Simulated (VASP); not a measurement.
# Si4C3 (P-43m) in VASP: a series of runs

Runs on Si4C3. Level: PBE. Tasks: relaxation of cell and atoms.

All numbers are computed with VASP 6.6.1; they aren't measurements. Logs are shortened: lines on timing, memory, paths and dates and some standing lists are left out, and cuts for length are marked.

**1. The cell of the first run**

The structure is cubic, space group P-43m (No. 215). Conventional cell: a = 4.363 Å, b = 4.363 Å, c = 4.363 Å, α = 90.00°, β = 90.00°, γ = 90.00°. Within 2.5 Å of Si (site symmetry 3m) lie 3 C at 1.89 Å. C (site symmetry -42m) has 4 Si at 1.89 Å within 2.5 Å.

The cell was generated, and may not be a known phase.

**2. Relaxation of cell and atoms, PBE**

INCAR

```
SYSTEM = Si4C3
PREC = Accurate
ENCUT = 600
EDIFF = 1E-7
ISMEAR = 0
SIGMA = 0.1
LREAL = .False.
LASPH = .True.
NELM = 80
ALGO = Normal
ISIF = 3
LWAVE = .False.
LCHARG = .False.
GGA = PE
IBRION = 2
NSW = 100
EDIFFG = -0.01
```

KPOINTS

```
regular mesh
0
Gamma
  8 8 8
  0 0 0
```

POSCAR

```
Si4C3
1.0
    4.3629323357      0.0000000000      0.0000000000
    0.0000000000      4.3629323357      0.0000000000
    0.0000000000      0.0000000000      4.3629323357
Si C
4 3
Direct
    0.2508156499      0.7491843501      0.2508156499
    0.7491843501      0.2508156499      0.2508156499
    0.2508156499      0.2508156499      0.7491843501
    0.7491843501      0.7491843501      0.7491843501
    0.0000000000      0.0000000000      0.5000000000
    0.5000000000      0.0000000000      0.0000000000
    0.0000000000      0.5000000000      0.0000000000
```

Potentials or basis: VASP PAW PBE potentials, release 64 (Si, C).

Run with:

```bash
cat potpaw_PBE.64/Si/POTCAR potpaw_PBE.64/C/POTCAR > POTCAR
mpirun -np 1 vasp_std > vasp.out
```

OUTCAR:

```text
SYSTEM = Si4C3
   PREC = Accurate
   ENCUT = 600
   EDIFF = 1E-7
   ISMEAR = 0
   LREAL = .False.
   LASPH = .True.
   NELM = 80
   ISIF = 3
   GGA = PE
   IBRION = 2
   NSW = 100
   EDIFFG = -0.01

 ion  position               nearest neighbor table
   1  0.251  0.749  0.251-   5 1.89   6 1.89   7 1.89   2 3.07   3 3.07   4 3.07   2 3.09   3 3.09
                             3 3.09   4 3.09   2 3.09   4 3.09   3 3.10   2 3.10   4 3.10
   2  0.749  0.251  0.251-   5 1.89   6 1.89   7 1.89   1 3.07   3 3.07   4 3.07   1 3.09   3 3.09
                             3 3.09   4 3.09   1 3.09   4 3.09   3 3.10   1 3.10   4 3.10
   3  0.251  0.251  0.749-   5 1.89   6 1.89   7 1.89   1 3.07   2 3.07   4 3.07   1 3.09   2 3.09
                             1 3.09   4 3.09   2 3.09   4 3.09   1 3.10   2 3.10   4 3.10
   4  0.749  0.749  0.749-   5 1.89   6 1.89   7 1.89   1 3.07   2 3.07   3 3.07   1 3.09   3 3.09
                             2 3.09   3 3.09   1 3.09   2 3.09   1 3.10   2 3.10   3 3.10
   5  0.000  0.000  0.500-   1 1.89   2 1.89   3 1.89   4 1.89
   6  0.500  0.000  0.000-   1 1.89   2 1.89   3 1.89   4 1.89
   7  0.000  0.500  0.000-   1 1.89   2 1.89   3 1.89   4 1.89

  LATTYP: Found a simple cubic cell.
 ALAT       =     4.3629323357

  Lattice vectors:

 A1 = (   4.3629323357,   0.0000000000,   0.0000000000)
 A2 = (   0.0000000000,   4.3629323357,   0.0000000000)
 A3 = (   0.0000000000,   0.0000000000,   4.3629323357)

Analysis of symmetry for initial positions (statically):
=====================================================================
 Subroutine PRICEL returns:
 Original cell was already a primitive cell.

 Routine SETGRP: Setting up the symmetry group for a
 simple cubic supercell.

 Subroutine GETGRP returns: Found 24 space group operations
 (whereof 24 operations were pure point group operations)
 out of a pool of 48 trial point group operations.

The static configuration has the point symmetry T_d .

Analysis of symmetry for dynamics (positions and initial velocities):
=====================================================================
 Subroutine PRICEL returns:
 Original cell was already a primitive cell.

 Routine SETGRP: Setting up the symmetry group for a
 simple cubic supercell.

 Subroutine GETGRP returns: Found 24 space group operations
 (whereof 24 operations were pure point group operations)
 out of a pool of 48 trial point group operations.

The dynamic configuration has the point symmetry T_d .

 Subroutine INISYM returns: Found 24 space group operations
 (whereof 24 operations are pure point group operations),
 and found     1 'primitive' translations

----------------------------------------------------------------------------------------

                                     Primitive cell

  volume of cell :      83.0492

  direct lattice vectors                    reciprocal lattice vectors
     4.362932336  0.000000000  0.000000000     0.229203646  0.000000000  0.000000000
     0.000000000  4.362932336  0.000000000     0.000000000  0.229203646  0.000000000
     0.000000000  0.000000000  4.362932336     0.000000000  0.000000000  0.229203646

  length of vectors
     4.362932336  4.362932336  4.362932336     0.229203646  0.229203646  0.229203646

  position of ions in fractional coordinates (direct lattice)
     0.250815650  0.749184350  0.250815650
     0.749184350  0.250815650  0.250815650
     0.250815650  0.250815650  0.749184350
     0.749184350  0.749184350  0.749184350
     0.000000000  0.000000000  0.500000000
     0.500000000  0.000000000  0.000000000
     0.000000000  0.500000000  0.000000000

  ion indices of the primitive-cell ions
   primitive index   ion index
                 1           1
                 2           2
                 3           3
                 4           4
                 5           5
                 6           6
                 7           7

----------------------------------------------------------------------------------------

 KPOINTS: regular mesh

Automatic generation of k-mesh.
 Grid dimensions read from file:
 generate k-points for:    8    8    8

 Generating k-lattice:

  Cartesian coordinates                     Fractional coordinates (reciprocal lattice)
     0.028650456  0.000000000  0.000000000     0.125000000  0.000000000  0.000000000
     0.000000000  0.028650456  0.000000000     0.000000000  0.125000000  0.000000000
     0.000000000  0.000000000  0.028650456     0.000000000  0.000000000  0.125000000

  Length of vectors
     0.028650456  0.028650456  0.028650456

  Shift w.r.t. Gamma in fractional coordinates (k-lattice)
     0.000000000  0.000000000  0.000000000

 Subroutine IBZKPT returns following result:
 ===========================================

 Found     35 irreducible k-points:

 Following reciprocal coordinates:
            Coordinates               Weight
  0.000000  0.000000  0.000000      1.000000
  0.125000  0.000000  0.000000      6.000000
  0.250000  0.000000  0.000000      6.000000
  0.375000  0.000000  0.000000      6.000000
  0.500000  0.000000  0.000000      3.000000
  0.125000  0.125000  0.000000     12.000000
[... 16 lines left out ...]
  0.375000  0.375000  0.125000     24.000000
  0.500000  0.375000  0.125000     24.000000
 [... further k-points ...]
   k-points           NKPTS =     35   k-points in BZ     NKDIM =     35   number of bands    NBANDS=     18
   number of dos      NEDOS =    301   number of ions     NIONS =      7
   total plane-waves  NPLWV =  46656
   dimension x,y,z NGX =    36 NGY =   36 NGZ =   36
   dimension x,y,z NGXF=    72 NGYF=   72 NGZF=   72
   ions per type =               4   3
   NGX,Y,Z   is equivalent  to a cutoff of  13.72, 13.72, 13.72 a.u.
   NGXF,Y,Z  is equivalent  to a cutoff of  27.44, 27.44, 27.44 a.u.
 SYSTEM =  Si4C3
   PREC   = accura    normal or accurate (medium, high low for compatibility)
   ISTART =      0    job   : 0-new  1-cont  2-samecut
   ICHARG =      2    charge: 1-file 2-atom 10-const
   ISPIN  =      1    spin polarized calculation?
   LNONCOLLINEAR =      F non collinear calculations
   LSORBIT =      F    spin-orbit coupling
   LASPH  =      T    aspherical Exc in radial PAW
   ENCUT  =  600.0 eV  44.10 Ry    6.64 a.u.   8.71  8.71  8.71*2*pi/ulx,y,z
   NELM   =     80;   NELMIN=  2; NELMDL= -5     # of ELM steps
   EDIFF  = 0.1E-06   stopping-criterion for ELM
   LREAL  =      F    real-space projection
   EDIFFG = -.1E-01   stopping-criterion for IOM
   NSW    =    100    number of steps for IOM
   IBRION =      2    ionic relax: 0-MD 1-quasi-New 2-CG
   NFREE  =      1    steps in history (QN), initial steepest desc. (CG)
   ISIF   =      3    stress and relaxation
   ISYM   =      2    0-nonsym 1-usesym 2-fastsym
   POTIM  = 0.5000    time-step for ionic-motion
   TEBEG  =    0.0;   TEEND  =   0.0 temperature during run
   PSTRESS=    0.0 pullay stress
   NELECT =      28.0000    total number of electrons
   NUPDOWN=      -1.0000    fix difference up-down
   EMIN   =  10.00;   EMAX   =-10.00  energy-range for DOS
   EFERMI =   0.00;   METHOD = LEGACY
   ISMEAR =     0;   SIGMA  =   0.10  broadening in eV -4-tet -1-fermi 0-gaus
   EFERMI_NEDOS =   21; number of points for ismear=-14 and -15
   IALGO  =     38    algorithm
   IMIX   =      4    mixing-type and parameters
     AMIX     =   0.40;   BMIX     =  1.00
     AMIX_MAG =   1.60;   BMIX_MAG =  1.00
  volume/ion in A,a.u.               =      11.86        80.06
  Fermi-wavevector in a.u.,A,eV,Ry     =   1.139416  2.153184 17.664024  1.298269
  Thomas-Fermi vector in A             =   2.276120
   LORBIT       =      0    0 simple, 1 ext, 2 COOP (PROOUT), +10 PAW based schemes
   GGA     = PE    functional components
   LHFCALC =     F    Hartree Fock is set to
   AEXX    =    0.0000 exact exchange contribution
   IVDW    =     0    specifies the selected vdW correction
   LEPSILON=     F    determine dielectric tensor
   LRPA    =     F    only Hartree local field effects (RPA)
 conjugate gradient relaxation of ions
 non-spin polarized calculation
 Gauss-broadening in eV      SIGMA  =   0.10
  energy-cutoff  :      600.00
  volume of cell :       83.05
 maximum number of plane-waves:      2800
 NGX is ok and might be reduce to    36

--------------------------------------- Ionic step        1  -------------------------------------------

 number of electron      27.9999998 magnetization

 Free energy of the ion-electron system (eV)
  ---------------------------------------------------
  ext. energy  EPLUGINS =         0.00000000
  ---------------------------------------------------
  free energy    TOTEN  =       -47.54511833 eV

  energy without entropy =      -47.54120352  energy(sigma->0) =      -47.54316093

------------------------ aborting loop because EDIFF is reached ----------------------------------------

  FORCE on cell =-STRESS in cart. coord.  units (eV):
  Direction    XX          YY          ZZ          XY          YZ          ZX
  --------------------------------------------------------------------------------------
  -------------------------------------------------------------------------------------
  Total       -0.1672366     -0.1672366     -0.1672366     -0.0000000     -0.0000000      0.0000000
  in kB       -3.2263129     -3.2263129     -3.2263129     -0.0000000     -0.0000000      0.0000000
  external PRESSURE =      -3.2263129 kB  Pullay stress =       0.0000000 kB
[... 149 lines left out ...]
  energy  without entropy=      -47.5431870462  energy(sigma->0) =      -47.54511911

--------------------------------------- Ionic step        5  -------------------------------------------

 number of electron      27.9999999 magnetization

 Free energy of the ion-electron system (eV)
  ---------------------------------------------------
  ext. energy  EPLUGINS =         0.00000000
  ---------------------------------------------------
  free energy    TOTEN  =       -47.54708381 eV

  energy without entropy =      -47.54322226  energy(sigma->0) =      -47.54515303

 E-fermi :   9.0634     XC(G=0): -11.0157

 val. band max:        9.0184133192   @ k =   0.3750   0.3750   0.0000
 cond. band min:       9.2224271471   @ k =   0.5000   0.1250   0.0000
 fundamental gap:      0.2040138279
 Fermi energy:         9.0634076799

 k-point     1 :       0.0000    0.0000    0.0000
  band No.  band energies     occupation
      1      -7.5577      2.00000
      2      -3.1865      2.00000
      3      -3.1865      2.00000
      4       0.0401      2.00000
      5       0.0401      2.00000
      6       0.0401      2.00000
[... 10 lines left out ...]
     17      11.0945      0.00000
     18      11.0945      0.00000
[... 466 lines left out ...]
      2      -5.0524      2.00000
      3      -4.3659      2.00000
      4      -1.1883      2.00000
      5       0.5589      2.00000
      6       1.2463      2.00000
[... 10 lines left out ...]
     17      12.8089      0.00000
     18      13.4870      0.00000

 [... further k-points ...]
[... 5 lines left out ...]
  --------------------------------------------------------------------------------------
  -------------------------------------------------------------------------------------
  Total        0.0037002      0.0037002      0.0037002     -0.0000000      0.0000000      0.0000000
  in kB        0.0717043      0.0717043      0.0717043     -0.0000000      0.0000000      0.0000000
  external PRESSURE =       0.0717043 kB  Pullay stress =       0.0000000 kB
[... 22 lines left out ...]
  FREE ENERGIE OF THE ION-ELECTRON SYSTEM (eV)
  ---------------------------------------------------
  free  energy   TOTEN  =       -47.5470838071 eV

  energy  without entropy=      -47.5432222570  energy(sigma->0) =      -47.54515303

 reached required accuracy - stopping structural energy minimisation
```

Wall time 2.3 min (1 thread of Intel Xeon Platinum 8259CL at 2.50GHz (Skylake/Cascade Lake), shared host); peak memory 0.23 GiB.

Results:

```
Free energy                           : -47.5471 eV
Relaxed volume                        : 11.81 Å³/atom
Relaxed cell                          : a = 4.356 Å, b = 4.356 Å, c = 4.356 Å, α = 90.00°, β = 90.00°, γ = 90.00°
Space group after relaxing (to 0.1 Å) : P-43m (No. 215)
Energy gained by relaxing             : 0.3 meV/atom
Ionic steps                           : 5
Pressure after relaxing               : 0.0 GPa
Band gap on the k mesh                : zero (bands 14 and 15 overlap by 2.51 eV)
```

Step by step:
| step | energy change (eV) | largest force (eV/Å) | pressure (GPa) | volume (Å³) |
| --- | --- | --- | --- | --- |
| 1 | 0.0000 | 0.1038 | -0.32 | 83.05 |
| 2 | -0.0017 | 0.0400 | -0.02 | 82.76 |
| 3 | -0.0019 | 0.0104 | 0.12 | 82.63 |
| 4 | -0.0019 | 0.0118 | -0.13 | 82.73 |
| 5 | -0.0020 | 0.0002 | 0.01 | 82.68 |

Final structure:
```cif
data_structure
_symmetry_space_group_name_H-M 'P 1'
_symmetry_Int_Tables_number 1
_cell_length_a 4.3564
_cell_length_b 4.3564
_cell_length_c 4.3564
_cell_angle_alpha 90.000
_cell_angle_beta 90.000
_cell_angle_gamma 90.000
_cell_volume 82.68
loop_
_atom_site_label
_atom_site_type_symbol
_atom_site_fract_x
_atom_site_fract_y
_atom_site_fract_z
_atom_site_occupancy
Si1 Si 0.25183 0.74817 0.25183 1
Si2 Si 0.74817 0.25183 0.25183 1
Si3 Si 0.25183 0.25183 0.74817 1
Si4 Si 0.74817 0.74817 0.74817 1
C1 C 0.00000 0.00000 0.50000 1
C2 C 0.50000 0.00000 0.00000 1
C3 C 0.00000 0.50000 0.00000 1
```

Levels at points of the mesh, in eV from the Fermi level:
```csv
k point,band 10,band 11,band 12,band 13,band 14,band 15,band 16,band 17,band 18
"(0.00, 0.00, 0.00)",-5.03,-3.46,-3.46,-3.46,-0.17,-0.17,1.14,2.03,2.03
"(0.50, 0.00, 0.00)",-5.89,-3.74,-3.74,-2.31,-2.01,0.54,0.54,2.58,3.03
"(0.50, 0.50, 0.00)",-5.95,-3.45,-3.05,-2.99,-1.74,0.87,0.87,4.29,4.29
"(0.50, 0.50, 0.50)",-2.95,-2.95,-2.86,-2.86,2.34,2.34,2.34,3.89,3.89
```

**3. Relaxation of cell and atoms, PBE (atoms taken out)**

INCAR

```
ALGO = Normal ; EDIFF = 1E-7
EDIFFG = -0.08 ; ENCUT = 600
GGA = PE ; GGA_COMPAT = False
IBRION = 2 ; ISIF = 3
ISMEAR = 0 ; LASPH = True
LCHARG = False ; LREAL = False
LWAVE = False ; NELM = 120
NELMIN = 4 ; NSW = 36
PREC = Accurate ; SIGMA = 0.2
```

KPOINTS

```
k-points
0
Gamma
  4 4 4
```

POSCAR

```
Si4C3
1.0
    4.5550000000      0.0000000000      0.0000000000
    0.0000000000      4.5550000000      0.0000000000
    0.0000000000      0.0000000000      4.5550000000
Si C
4 3
Direct
    0.7500000000      0.7500000000      0.2500000000
    0.2500000000      0.2500000000      0.2500000000
    0.7500000000      0.2500000000      0.7500000000
    0.2500000000      0.7500000000      0.7500000000
    0.5000000000      0.0000000000      0.5000000000
    0.0000000000      0.5000000000      0.5000000000
    0.5000000000      0.5000000000      0.0000000000
```

Potentials or basis: VASP PAW PBE potentials, release 64 (Si, C).

Run with:

```bash
cat potpaw_PBE.64/Si/POTCAR potpaw_PBE.64/C/POTCAR > POTCAR
mpirun -np 1 vasp_std > vasp.out
```

Run time: 2 min. Hardware: 1 thread of Intel Xeon 8481C, shared host; peak memory 0.21 GiB.

The run converged. Its results:

```
Free energy                           : -47.5074 eV
Relaxed volume                        : 11.82 Å³/atom
Relaxed cell                          : a = 4.357 Å, b = 4.357 Å, c = 4.357 Å, α = 90.00°, β = 90.00°, γ = 90.00°
Space group after relaxing (to 0.1 Å) : P-43m (No. 215)
Energy gained by relaxing             : 92.5 meV/atom
Ionic steps                           : 6
Pressure after relaxing               : 0.2 GPa
Band gap on the k mesh                : zero (bands 14 and 15 overlap by 2.49 eV)
```

The path:
```
step  energy change (eV)  largest force (eV/Å)  pressure (GPa)  volume (Å³)
   1              0.0000                0.6283          -16.11        94.51
   2             -0.3038                1.1355           15.86        77.13
   3             -0.6314                0.3150           -0.53        83.74
   4             -0.6313                0.3376           -0.12        83.54
   5             -0.6449                0.1375            0.11        83.04
   6             -0.6472                0.0118            0.25        82.74
```

Final structure:
```yaml
crystal:
  lattice:
    - [4.35748, 0.00000, 0.00000]
    - [0.00000, 4.35748, 0.00000]
    - [0.00000, 0.00000, 4.35748]
  atoms:
    - { symbol: Si, position: [0.75080, 0.75080, 0.24920] }
    - { symbol: Si, position: [0.24920, 0.24920, 0.24920] }
    - { symbol: Si, position: [0.75080, 0.24920, 0.75080] }
    - { symbol: Si, position: [0.24920, 0.75080, 0.75080] }
    - { symbol: C, position: [0.50000, 0.00000, 0.50000] }
    - { symbol: C, position: [0.00000, 0.50000, 0.50000] }
    - { symbol: C, position: [0.50000, 0.50000, 0.00000] }
```

Levels at points of the mesh, in eV from the Fermi level:
| k point | band 10 | band 11 | band 12 | band 13 | band 14 | band 15 | band 16 | band 17 | band 18 |
| --- | --- | --- | --- | --- | --- | --- | --- | --- | --- |
| (0.00, 0.00, 0.00) | -5.00 | -3.45 | -3.45 | -3.45 | -0.09 | -0.09 | 1.09 | 2.07 | 2.07 |
| (0.50, 0.00, 0.00) | -5.91 | -3.73 | -3.73 | -2.23 | -1.96 | 0.61 | 0.61 | 2.57 | 3.07 |
| (0.50, 0.50, 0.00) | -5.91 | -3.36 | -3.01 | -3.00 | -1.68 | 0.93 | 0.93 | 4.31 | 4.31 |
| (0.50, 0.50, 0.50) | -2.92 | -2.92 | -2.87 | -2.87 | 2.40 | 2.40 | 2.40 | 3.91 | 3.91 |

Caveat: the cell differs from its parent crystal (atoms taken out).

The gap in the log of VASP goes by the Fermi energy; the results here count the filled bands.